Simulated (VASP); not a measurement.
# InGa2P3 (P1) in VASP: relaxation of cell and atoms with PBE

Aim: the relaxation of cell and atoms of InGa2P3 with PBE.

Everything below comes from runs of VASP 6.6.1. Logs are shortened: lines on timing, memory, paths and dates and some standing lists are left out, and cuts for length are marked.

## 1. The cell of the first run

The typed cell holds 12 atoms: a = 4.034 Å, b = 7.951 Å, c = 8.722 Å, α = 102.87°, β = 103.06°, γ = 91.05°.

## 2. Relaxation of cell and atoms, PBE

File INCAR:

```
ALGO     = Normal         # electronic algorithm
EDIFF    = 1E-6           # SCF threshold, eV
EDIFFG   = -0.025         # ionic threshold
ENCUT    = 600            # plane-wave cutoff, eV
GGA      = PE             # functional
IBRION   = 2              # ionic algorithm
ISIF     = 3              # what is computed and relaxed
ISMEAR   = 0              # smearing method
LASPH    = True           # aspherical terms in the spheres
LCHARG   = False          # write CHGCAR
LREAL    = False          # projectors in reciprocal space
LWAVE    = False          # write WAVECAR
NELM     = 80             # most SCF steps
NSW      = 80             # ionic steps
PREC     = Accurate       # precision mode
SIGMA    = 0.1            # smearing width, eV
```

File KPOINTS:

```
k-points
0
Gamma
  4 2 4
```

File POSCAR:

```
InGa2P3
1.0
   -0.0365529563     -4.0341697821      0.0025378317
    7.9505465754      0.0731059127      0.0042524150
   -1.9648105159      1.9933779713      8.2603552379
In Ga P
2 4 6
Direct
   -0.0044168350      0.0027018319      0.0033976010
    0.0180500300      0.5087151813      0.0008451515
    0.6745489191      0.3385823987      0.3424646998
    0.6738516210      0.8254847966      0.3499180748
    0.3408421243      0.1696345972      0.6586614392
    0.3039550870      0.6619153190      0.6596028091
    0.8959876800      0.1982333422      0.8224825235
    0.8943792573      0.7001796002      0.8091576316
    0.2625818928      0.3726722269      0.4934724318
    0.2464176844      0.8704116931      0.4980331478
    0.5928189443      0.0417873853      0.1730070735
    0.6009835949      0.5596816277      0.1889574164
```

Potentials or basis: VASP PAW PBE potentials, release 64 (In_d, Ga_d, P).

Command:

```bash
$ cat potpaw_PBE.64/In_d/POTCAR potpaw_PBE.64/Ga_d/POTCAR potpaw_PBE.64/P/POTCAR > POTCAR
$ mpirun -np 1 vasp_std > vasp.out
```

OUTCAR:

```text
EDIFF = 1E-6
   EDIFFG = -0.025
   ENCUT = 600
   GGA = PE
   IBRION = 2
   ISIF = 3
   ISMEAR = 0
   LASPH = True
   LREAL = False
   NELM = 80
   NSW = 80
   PREC = Accurate

 ion  position               nearest neighbor table
   1  0.996  0.003  0.003-  11 2.41   7 2.43  11 2.50   8 2.58   2 3.93
   2  0.018  0.509  0.001-   8 2.48  12 2.51   7 2.58  12 2.58   1 3.93
   3  0.675  0.339  0.342-   9 2.33   9 2.42  12 2.42  11 2.46
   4  0.674  0.825  0.350-  12 2.23  10 2.36  10 2.37  11 2.53
   5  0.341  0.170  0.659-   7 2.35   9 2.37  10 2.45   7 2.52
   6  0.304  0.662  0.660-   8 2.31  10 2.39   9 2.41   8 2.42
   7  0.896  0.198  0.822-   5 2.35   1 2.43   5 2.52   2 2.58
   8  0.894  0.700  0.809-   6 2.31   6 2.42   2 2.48   1 2.58
   9  0.263  0.373  0.493-   3 2.33   5 2.37   6 2.41   3 2.42
  10  0.246  0.870  0.498-   4 2.36   4 2.37   6 2.39   5 2.45
  11  0.593  0.042  0.173-   1 2.41   3 2.46   1 2.50   4 2.53
  12  0.601  0.560  0.189-   4 2.23   3 2.42   2 2.51   2 2.58

  LATTYP: Found a triclinic cell.
 ALAT       =    10.4038962629
 B/A-ratio  =     1.6340998024
 C/A-ratio  =     0.3877716651
 COS(alpha) =     0.0030230283
 COS(beta)  =     0.5771523901
 COS(gamma) =     0.7290561936

  Lattice vectors:

 A1 = (  -1.9282575596,   6.0275477534,   8.2578174062)
 A2 = (   3.9843725873,   0.0256920732,  16.5275007225)
 A3 = (   0.0365529563,   4.0341697821,  -0.0025378317)

Analysis of symmetry for initial positions (statically):
=====================================================================
 Subroutine PRICEL returns:
 Original cell was already a primitive cell.

 Routine SETGRP: Setting up the symmetry group for a
 triclinic supercell.

 Subroutine GETGRP returns: Found  1 space group operations
 (whereof  1 operations were pure point group operations)
 out of a pool of  2 trial point group operations.

The static configuration has the point symmetry C_1 .

Analysis of symmetry for dynamics (positions and initial velocities):
=====================================================================
 Subroutine PRICEL returns:
 Original cell was already a primitive cell.

 Routine SETGRP: Setting up the symmetry group for a
 triclinic supercell.

 Subroutine GETGRP returns: Found  1 space group operations
 (whereof  1 operations were pure point group operations)
 out of a pool of  2 trial point group operations.

The dynamic configuration has the point symmetry C_1 .

 Subroutine INISYM returns: Found  1 space group operations
 (whereof  1 operations are pure point group operations),
 and found     1 'primitive' translations

----------------------------------------------------------------------------------------
[... 114 lines left out ...]
   ISIF   =      3    stress and relaxation
   ISYM   =      2    0-nonsym 1-usesym 2-fastsym
   POTIM  = 0.5000    time-step for ionic-motion
   TEBEG  =    0.0;   TEEND  =   0.0 temperature during run
   PSTRESS=    0.0 pullay stress
   NELECT =     108.0000    total number of electrons
   NUPDOWN=      -1.0000    fix difference up-down
   EMIN   =  10.00;   EMAX   =-10.00  energy-range for DOS
   EFERMI =   0.00;   METHOD = LEGACY
   ISMEAR =     0;   SIGMA  =   0.10  broadening in eV -4-tet -1-fermi 0-gaus
   EFERMI_NEDOS =   21; number of points for ismear=-14 and -15
   IALGO  =     38    algorithm
   IMIX   =      4    mixing-type and parameters
     AMIX     =   0.40;   BMIX     =  1.00
     AMIX_MAG =   1.60;   BMIX_MAG =  1.00
  volume/ion in A,a.u.               =      22.08       149.02
  Fermi-wavevector in a.u.,A,eV,Ry     =   1.213773  2.293698 20.044709  1.473245
  Thomas-Fermi vector in A             =   2.349214
   LORBIT       =      0    0 simple, 1 ext, 2 COOP (PROOUT), +10 PAW based schemes
   GGA     = PE    functional components
   LHFCALC =     F    Hartree Fock is set to
   AEXX    =    0.0000 exact exchange contribution
   IVDW    =     0    specifies the selected vdW correction
   LEPSILON=     F    determine dielectric tensor
   LRPA    =     F    only Hartree local field effects (RPA)
 conjugate gradient relaxation of ions
 non-spin polarized calculation
 Gauss-broadening in eV      SIGMA  =   0.10
  energy-cutoff  :      600.00
  volume of cell :      264.99
 maximum number of plane-waves:      8874
   NGX = 17   NGY = 31   NGZ = 35

--------------------------------------- Ionic step        1  -------------------------------------------

 number of electron     107.9999997 magnetization

 Free energy of the ion-electron system (eV)
  ---------------------------------------------------
  ext. energy  EPLUGINS =         0.00000000
  ---------------------------------------------------
  free energy    TOTEN  =       -52.28703892 eV

  energy without entropy =      -52.28703892  energy(sigma->0) =      -52.28703892

------------------------ aborting loop because EDIFF is reached ----------------------------------------

  FORCE on cell =-STRESS in cart. coord.  units (eV):
  Direction    XX          YY          ZZ          XY          YZ          ZX
  --------------------------------------------------------------------------------------
  -------------------------------------------------------------------------------------
  Total        3.6429711      3.2038801      5.6290096     -0.8455914      0.5393537     -0.6602912
  in kB       22.0257313     19.3709476     34.0334983     -5.1125219      3.2609812     -3.9921797
  external PRESSURE =      25.1433924 kB  Pullay stress =       0.0000000 kB
[... 119 lines left out ...]
  FREE ENERGIE OF THE ION-ELECTRON SYSTEM (eV)
  ---------------------------------------------------
  free  energy   TOTEN  =       -52.7229019759 eV

  energy  without entropy=      -52.7229019747  energy(sigma->0) =      -52.72290198

[... ionic steps 4 to 13 ...]

--------------------------------------- Ionic step       14  -------------------------------------------

 number of electron     107.9999999 magnetization

------------------------ aborting loop because EDIFF is reached ----------------------------------------
[... 87 lines left out ...]
--------------------------------------- Ionic step       16  -------------------------------------------

 number of electron     107.9999997 magnetization

 Free energy of the ion-electron system (eV)
  ---------------------------------------------------
  ext. energy  EPLUGINS =         0.00000000
  ---------------------------------------------------
  free energy    TOTEN  =       -52.82221371 eV

  energy without entropy =      -52.82221371  energy(sigma->0) =      -52.82221371

 E-fermi :   5.0047     XC(G=0):  -9.4696

 val. band max:        4.5541688452   @ k =   0.0000   0.0000   0.0000
 cond. band min:       5.5342685661   @ k =   0.0000   0.0000   0.0000
 fundamental gap:      0.9800997209
 Fermi energy:         5.0047258261

 k-point     1 :       0.0000    0.0000    0.0000
  band No.  band energies     occupation
      1     -10.0856      2.00000
      2     -10.0748      2.00000
      3     -10.0558      2.00000
      4     -10.0397      2.00000
      5     -10.0295      2.00000
      6     -10.0118      2.00000
[... 1368 lines left out ...]
  FREE ENERGIE OF THE ION-ELECTRON SYSTEM (eV)
  ---------------------------------------------------
  free  energy   TOTEN  =       -52.8222137111 eV

  energy  without entropy=      -52.8222137111  energy(sigma->0) =      -52.82221371

 reached required accuracy - stopping structural energy minimisation
```

OSZICAR:

```text
N       E                     dE             d eps       ncg     rms          rms(c)
DAV:   1     0.120007539038E+04    0.12001E+04   -0.51535E+04  2808   0.253E+03
DAV:   2     0.198230530313E+03   -0.10018E+04   -0.96811E+03  2592   0.730E+02
DAV:   3    -0.334947582781E+02   -0.23173E+03   -0.22367E+03  2960   0.252E+02
[... 152 lines left out ...]
DAV:   2    -0.528223662336E+02   -0.22761E-03   -0.63277E-03  3744   0.546E-01    0.793E-02
DAV:   3    -0.528222492696E+02    0.11696E-03   -0.38143E-04  3928   0.152E-01    0.454E-02
DAV:   4    -0.528222130002E+02    0.36269E-04   -0.10602E-04  3440   0.108E-01    0.125E-02
DAV:   5    -0.528222132552E+02   -0.25506E-06   -0.31344E-05  3008   0.837E-02    0.770E-03
DAV:   6    -0.528222137111E+02   -0.45592E-06   -0.86231E-06  2512   0.304E-02
  16 F= -.52822214E+02 E0= -.52822214E+02  d E =-.390792E-03
```

CONTCAR:

```text
InGa2P3
   1.00000000000000
    -0.0004099951278843   -4.0094117181677564    0.0005654789505857
     8.0171932031576869    0.0011116307226322   -0.0004107337644754
    -2.0042329604945301    2.0032965726450129    8.4607465097512673
  In              Ga              P
     2     4     6
Direct
     0.9984116154644155    0.9997161374257025    0.9991294724039743
     0.0035748743996988    0.5004610936650974    0.0009446814665814
     0.6705493549450180    0.3347093239103840    0.3420908309389813
     0.6707891306414562    0.8361814946690432    0.3418529437091199
     0.3304314052334982    0.1647500093608631    0.6586238389982438
     0.3263370575237071    0.6643346590590989    0.6576552720456375
     0.9086893861125734    0.2042573722438009    0.8147440048080209
     0.9049063280964090    0.7030337764143688    0.8141483902695882
     0.2494092809898526    0.3745247672109483    0.4999310247448069
     0.2497875975097214    0.8754393984946059    0.5000113445809442
     0.5912200437683020    0.0461054891480409    0.1845272436786969
     0.5958939254153424    0.5464864784980474    0.1863409523554192

  0.00000000E+00  0.00000000E+00  0.00000000E+00
  0.00000000E+00  0.00000000E+00  0.00000000E+00
  0.00000000E+00  0.00000000E+00  0.00000000E+00
  0.00000000E+00  0.00000000E+00  0.00000000E+00
  0.00000000E+00  0.00000000E+00  0.00000000E+00
  0.00000000E+00  0.00000000E+00  0.00000000E+00
  0.00000000E+00  0.00000000E+00  0.00000000E+00
  0.00000000E+00  0.00000000E+00  0.00000000E+00
  0.00000000E+00  0.00000000E+00  0.00000000E+00
  0.00000000E+00  0.00000000E+00  0.00000000E+00
  0.00000000E+00  0.00000000E+00  0.00000000E+00
  0.00000000E+00  0.00000000E+00  0.00000000E+00
```

Wall time 1.5 h (1 thread of Oxide Virtual Turin-like, shared host); peak memory 0.59 GiB.

Results:

```yaml
Free_energy: -52.8222 eV
Relaxed_volume: 22.66 Å³/atom
Relaxed_cell: a = 4.009 Å, b = 8.017 Å, c = 8.923 Å, α = 102.98°, β = 102.97°, γ = 90.01°
Space_group_after_relaxing_to_0.1_Å: I-4m2 (No. 119)
Energy_gained_by_relaxing: 44.6 meV/atom
Ionic_steps: 16
Pressure_after_relaxing: 0.0 GPa
Largest_force_after_relaxing: 0.021 eV/Å
Band_gap_on_the_k_mesh: 0.98 eV
```

Forces on the atoms (eV/Å):
```
In  -0.005 -0.007  0.002
In   0.000  0.011 -0.013
Ga   0.014 -0.004 -0.015
Ga  -0.014 -0.001  0.006
Ga   0.001 -0.002 -0.015
Ga  -0.002 -0.015 -0.001
P   -0.004  0.011  0.008
P    0.006 -0.004  0.007
P    0.007  0.000  0.004
P   -0.006 -0.003  0.005
P   -0.002  0.003  0.021
P    0.005  0.012 -0.008
```

Step by step:
| step | energy change (eV) | largest force (eV/Å) | pressure (GPa) | volume (Å³) |
| --- | --- | --- | --- | --- |
| 1 | 0.0000 | 1.6728 | 2.51 | 264.99 |
| 2 | -0.4356 | 0.4340 | -1.55 | 278.49 |
| 3 | -0.4359 | 0.4520 | -1.48 | 278.13 |
| 4 | -0.5107 | 0.1586 | 0.06 | 271.62 |
| 5 | -0.5110 | 0.1668 | 0.18 | 271.18 |
| 6 | -0.5202 | 0.1090 | 0.06 | 271.63 |
| 7 | -0.5231 | 0.1040 | -0.05 | 272.04 |
| 8 | -0.5267 | 0.0795 | -0.01 | 271.91 |
| 9 | -0.5273 | 0.1014 | 0.02 | 271.84 |
| 10 | -0.5305 | 0.0846 | 0.00 | 271.87 |
| 11 | -0.5318 | 0.0760 | 0.00 | 271.91 |
| 12 | -0.5319 | 0.0876 | -0.01 | 271.92 |
| 13 | -0.5343 | 0.0542 | 0.00 | 271.91 |
| 14 | -0.5347 | 0.0509 | 0.00 | 271.90 |
| 15 | -0.5348 | 0.0506 | 0.01 | 271.90 |
| 16 | -0.5352 | 0.0210 | -0.03 | 271.97 |

Final structure:
```
CELL_PARAMETERS angstrom
-0.00041 -4.00941 0.00057
8.01719 0.00111 -0.00041
-2.00423 2.00330 8.46075
ATOMIC_POSITIONS crystal
In 0.99841 0.99972 0.99913
In 0.00357 0.50046 0.00094
Ga 0.67055 0.33471 0.34209
Ga 0.67079 0.83618 0.34185
Ga 0.33043 0.16475 0.65862
Ga 0.32634 0.66433 0.65766
P 0.90869 0.20426 0.81474
P 0.90491 0.70303 0.81415
P 0.24941 0.37452 0.49993
P 0.24979 0.87544 0.50001
P 0.59122 0.04611 0.18453
P 0.59589 0.54649 0.18634
```

Levels at points of the mesh, in eV from the valence-band top:
| k point | band 52 | band 53 | band 54 | band 55 | band 56 | band 57 |
| --- | --- | --- | --- | --- | --- | --- |
| (0.00, 0.00, 0.00) | -0.08 | 0.00 | 0.00 | 0.98 | 1.36 | 1.68 |
| (0.50, 0.00, 0.00) | -1.34 | -1.01 | -0.67 | 1.36 | 1.74 | 1.98 |
| (0.00, 0.50, 0.00) | -1.02 | -0.28 | -0.28 | 2.09 | 2.10 | 2.26 |
| (0.50, 0.50, 0.00) | -1.82 | -1.70 | -1.70 | 2.35 | 2.36 | 2.75 |
| (0.00, 0.00, 0.50) | -0.68 | -0.68 | -0.67 | 1.36 | 1.58 | 1.71 |
| (0.50, 0.00, 0.50) | -1.34 | -1.01 | -0.67 | 1.37 | 1.73 | 1.97 |
| (0.00, 0.50, 0.50) | -0.59 | -0.52 | -0.52 | 1.70 | 1.70 | 1.97 |
| (0.50, 0.50, 0.50) | -1.81 | -1.71 | -1.70 | 2.35 | 2.35 | 2.75 |

Caveat: spin-orbit coupling is left out, which moves the levels of the heavy elements. A k mesh can miss the band edges.
